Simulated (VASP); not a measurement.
# C (Fd-3m) in VASP: single point with r2SCAN

Aim: the single point of C with r2SCAN.

All numbers are computed with VASP 6.6.1; they aren't measurements. Logs are shortened: lines on timing, memory, paths and dates and some standing lists are left out, and cuts for length are marked.

## Step 1: The cell of the first run

The structure is cubic, space group Fd-3m (No. 227). Conventional cell: a = 3.560 Å, b = 3.560 Å, c = 3.560 Å, α = 90.00°, β = 90.00°, γ = 90.00°. Within 2.1 Å of C (site symmetry -43m) lie 4 C at 1.54 Å.

## Step 2: Single point, r2SCAN

POSCAR

```
C
1.0
    0.0000000000      1.7801477558      1.7801477558
    1.7801477558      0.0000000000      1.7801477558
    1.7801477558      1.7801477558      0.0000000000
C
2
Direct
    0.5000000000      0.5000000000      0.5000000000
    0.7500000000      0.7500000000      0.7500000000
```

INCAR.step1

```
  PREC = Accurate
  ENCUT = 660
  ISMEAR = 0
  SIGMA = 0.02
  LREAL = False
  LASPH = True
  NELM = 120
  NBANDS = 11
  GGA = PE
  ALGO = Normal
  EDIFF = 1E-5
  LWAVE = True
  LCHARG = False
  GGA_COMPAT = False
```

INCAR.step2

```
  PREC = Accurate
  ENCUT = 660
  EDIFF = 1E-6
  ISMEAR = 0
  SIGMA = 0.02
  LREAL = False
  LASPH = True
  NELM = 120
  ALGO = Normal
  ISIF = 2
  LWAVE = False
  LCHARG = False
  METAGGA = R2SCAN
  LMIXTAU = True
  NBANDS = 11
  ISTART = 1
  GGA_COMPAT = False
```

KPOINTS

```
regular mesh
0
Gamma
  8 8 8
```

Potentials or basis: VASP PAW PBE potentials, release 64 (C).

Launch:

```sh
$ cat potpaw_PBE.64/C/POTCAR > POTCAR
$ cp INCAR.step1 INCAR
$ mpirun -np 1 vasp_std > vasp.out
$ cp INCAR.step2 INCAR
$ mpirun -np 1 vasp_std > vasp.out
```

OUTCAR:

```text
PREC = Accurate
   ENCUT = 660
   EDIFF = 1E-6
   ISMEAR = 0
   LREAL = False
   LASPH = True
   NELM = 120
   ISIF = 2
   METAGGA = R2SCAN
   ISTART = 1

 ion  position               nearest neighbor table
   1  0.500  0.500  0.500-   2 1.54   2 1.54   2 1.54   2 1.54
   2  0.750  0.750  0.750-   1 1.54   1 1.54   1 1.54   1 1.54

  LATTYP: Found a face centered cubic cell.
 ALAT       =     3.5602955116

  Lattice vectors:

 A1 = (   0.0000000000,   1.7801477558,   1.7801477558)
 A2 = (   1.7801477558,   0.0000000000,   1.7801477558)
 A3 = (   1.7801477558,   1.7801477558,   0.0000000000)

Analysis of symmetry for initial positions (statically):
=====================================================================
 Subroutine PRICEL returns:
 Original cell was already a primitive cell.

 Routine SETGRP: Setting up the symmetry group for a
 face centered cubic supercell.

 Subroutine GETGRP returns: Found 48 space group operations
 (whereof 24 operations were pure point group operations)
 out of a pool of 48 trial point group operations.

The static configuration has the point symmetry T_d .
 The point group associated with its full space group is O_h .

Analysis of symmetry for dynamics (positions and initial velocities):
=====================================================================
 Subroutine PRICEL returns:
 Original cell was already a primitive cell.

 Routine SETGRP: Setting up the symmetry group for a
 face centered cubic supercell.

 Subroutine GETGRP returns: Found 48 space group operations
 (whereof 24 operations were pure point group operations)
 out of a pool of 48 trial point group operations.

The dynamic configuration has the point symmetry T_d .
 The point group associated with its full space group is O_h .

 Subroutine INISYM returns: Found 48 space group operations
 (whereof 24 operations are pure point group operations),
 and found     1 'primitive' translations

----------------------------------------------------------------------------------------

                                     Primitive cell

  volume of cell :      11.2823

  direct lattice vectors                    reciprocal lattice vectors
     0.000000000  1.780147756  1.780147756    -0.280875561  0.280875561  0.280875561
     1.780147756  0.000000000  1.780147756     0.280875561 -0.280875561  0.280875561
     1.780147756  1.780147756  0.000000000     0.280875561  0.280875561 -0.280875561

[... 85 lines left out ...]
   EDIFFG = 0.1E-04   stopping-criterion for IOM
   NSW    =      0    number of steps for IOM
   IBRION =     -1    ionic relax: 0-MD 1-quasi-New 2-CG
   NFREE  =      0    steps in history (QN), initial steepest desc. (CG)
   ISIF   =      2    stress and relaxation
   ISYM   =      2    0-nonsym 1-usesym 2-fastsym
   POTIM  = 0.5000    time-step for ionic-motion
   TEBEG  =    0.0;   TEEND  =   0.0 temperature during run
   PSTRESS=    0.0 pullay stress
   NELECT =       8.0000    total number of electrons
   NUPDOWN=      -1.0000    fix difference up-down
   EMIN   =  10.00;   EMAX   =-10.00  energy-range for DOS
   EFERMI =   0.00;   METHOD = LEGACY
   ISMEAR =     0;   SIGMA  =   0.02  broadening in eV -4-tet -1-fermi 0-gaus
   EFERMI_NEDOS =   21; number of points for ismear=-14 and -15
   IALGO  =     38    algorithm
   IMIX   =      4    mixing-type and parameters
     AMIX     =   0.40;   BMIX     =  1.00
     AMIX_MAG =   1.60;   BMIX_MAG =  1.00
  volume/ion in A,a.u.               =       5.64        38.07
  Fermi-wavevector in a.u.,A,eV,Ry     =   1.459841  2.758699 28.995847  2.131135
  Thomas-Fermi vector in A             =   2.576360
   LORBIT       =      0    0 simple, 1 ext, 2 COOP (PROOUT), +10 PAW based schemes
   METAGGA = R2SCAN    functional components
   LHFCALC =     F    Hartree Fock is set to
   AEXX    =    0.0000 exact exchange contribution
   IVDW    =     0    specifies the selected vdW correction
   LEPSILON=     F    determine dielectric tensor
   LRPA    =     F    only Hartree local field effects (RPA)
 non-spin polarized calculation
 Gauss-broadening in eV      SIGMA  =   0.02
  energy-cutoff  :      660.00
  volume of cell :       11.28
 maximum number of plane-waves:       445
 NGX is ok and might be reduce to    24

 number of electron       8.0000000 magnetization

 Free energy of the ion-electron system (eV)
  ---------------------------------------------------
  ext. energy  EPLUGINS =         0.00000000
  ---------------------------------------------------
  free energy    TOTEN  =       -19.66823628 eV

  energy without entropy =      -19.66823628  energy(sigma->0) =      -19.66823628

 E-fermi :   9.9870     XC(G=0): -14.2865

 val. band max:        9.7891433662   @ k =   0.0000   0.0000   0.0000
 cond. band min:      14.1284506389   @ k =   0.3750   0.3750   0.0000
 fundamental gap:      4.3393072727
 Fermi energy:         9.9869541880

 k-point     1 :       0.0000    0.0000    0.0000
  band No.  band energies     occupation
      1     -12.9798      2.00000
      2       9.7891      2.00000
      3       9.7891      2.00000
      4       9.7891      2.00000
      5      15.6400      0.00000
      6      15.6400      0.00000
      7      15.6400      0.00000
      8      23.7363      0.00000
      9      30.2620      0.00000
     10      37.2388      0.00000
     11      37.2388      0.00000
[... 309 lines left out ...]
 k-point    24 :      -0.3750    0.2500    0.1250
  band No.  band energies     occupation
      1      -5.9312      2.00000
      2      -3.2855      2.00000
      3       3.0533      2.00000
      4       4.8087      2.00000
      5      18.5753      0.00000
      6      19.7085      0.00000
      7      23.5941      0.00000
      8      25.5993      0.00000
      9      29.1750      0.00000
     10      35.2044      0.00000
     11      37.4794      0.00000

 [... further k-points ...]
[... 5 lines left out ...]
  --------------------------------------------------------------------------------------
  -------------------------------------------------------------------------------------
  Total        0.0095890      0.0095890      0.0095890     -0.0000000      0.0000000     -0.0000000
  in kB        1.3617146      1.3617146      1.3617146     -0.0000000      0.0000000     -0.0000000
  external PRESSURE =       1.3617146 kB  Pullay stress =       0.0000000 kB

 VOLUME and BASIS-vectors are now :
 -----------------------------------------------------------------------------
  energy-cutoff  :      660.00
  volume of cell :       11.28
      direct lattice vectors                 reciprocal lattice vectors
     0.000000000  1.780147756  1.780147756    -0.280875561  0.280875561  0.280875561
     1.780147756  0.000000000  1.780147756     0.280875561 -0.280875561  0.280875561
     1.780147756  1.780147756  0.000000000     0.280875561  0.280875561 -0.280875561

 POSITION                                       TOTAL-FORCE (eV/Angst)
 -----------------------------------------------------------------------------------
      1.78015      1.78015      1.78015         0.000000      0.000000      0.000000
      2.67022      2.67022      2.67022        -0.000000     -0.000000     -0.000000
 -----------------------------------------------------------------------------------
    total drift:                                0.000000      0.000000      0.000000

  FREE ENERGIE OF THE ION-ELECTRON SYSTEM (eV)
  ---------------------------------------------------
  free  energy   TOTEN  =       -19.6682362779 eV

  energy  without entropy=      -19.6682362779  energy(sigma->0) =      -19.66823628
```

OUTCAR.step1:

```text
PREC = Accurate
   ENCUT = 660
   ISMEAR = 0
   LREAL = False
   LASPH = True
[... 560 lines left out ...]
      1.78015      1.78015      1.78015        -0.000000      0.000000      0.000000
      2.67022      2.67022      2.67022         0.000000     -0.000000     -0.000000
 -----------------------------------------------------------------------------------
    total drift:                                0.000000      0.000000      0.000000

  FREE ENERGIE OF THE ION-ELECTRON SYSTEM (eV)
  ---------------------------------------------------
  free  energy   TOTEN  =       -18.1920398448 eV

  energy  without entropy=      -18.1920398448  energy(sigma->0) =      -18.19203984
```

OSZICAR.step1:

```text
N       E                     dE             d eps       ncg     rms          rms(c)
DAV:   1     0.451212808414E+01    0.45121E+01   -0.53019E+03   686   0.840E+02
DAV:   2    -0.183386264748E+02   -0.22851E+02   -0.22075E+02   809   0.144E+02
DAV:   3    -0.188389553670E+02   -0.50033E+00   -0.49832E+00   766   0.158E+01
DAV:   4    -0.188398191273E+02   -0.86376E-03   -0.86373E-03   685   0.769E-01
DAV:   5    -0.188398201035E+02   -0.97618E-06   -0.97618E-06   728   0.262E-02    0.557E+00
DAV:   6    -0.183538289067E+02    0.48599E+00   -0.25373E-01   659   0.355E+00    0.332E+00
DAV:   7    -0.181901717308E+02    0.16366E+00   -0.31065E-01   671   0.398E+00    0.758E-01
DAV:   8    -0.181919797239E+02   -0.18080E-02   -0.86867E-03   665   0.702E-01    0.434E-02
DAV:   9    -0.181920189113E+02   -0.39187E-04   -0.60799E-05   745   0.630E-02    0.242E-02
DAV:  10    -0.181920397938E+02   -0.20882E-04   -0.15476E-05   674   0.347E-02    0.521E-03
DAV:  11    -0.181920398448E+02   -0.51020E-07   -0.24755E-07   325   0.460E-03
   1 F= -.18192040E+02 E0= -.18192040E+02  d E =-.648618E-61
```

Run time: 13 s. Hardware: 1 thread of Intel Xeon 8481C, shared host; peak memory 0.13 GiB.

What came out:

| Item | Value |
| --- | --- |
| Free energy | -19.6682 eV |
| Pressure | 0.1 GPa |
| Band gap on the k mesh | 4.34 eV (least direct gap 5.85 eV) |

Caveat: the PAW data sets were made with another functional, which shifts forces and pressure a little.
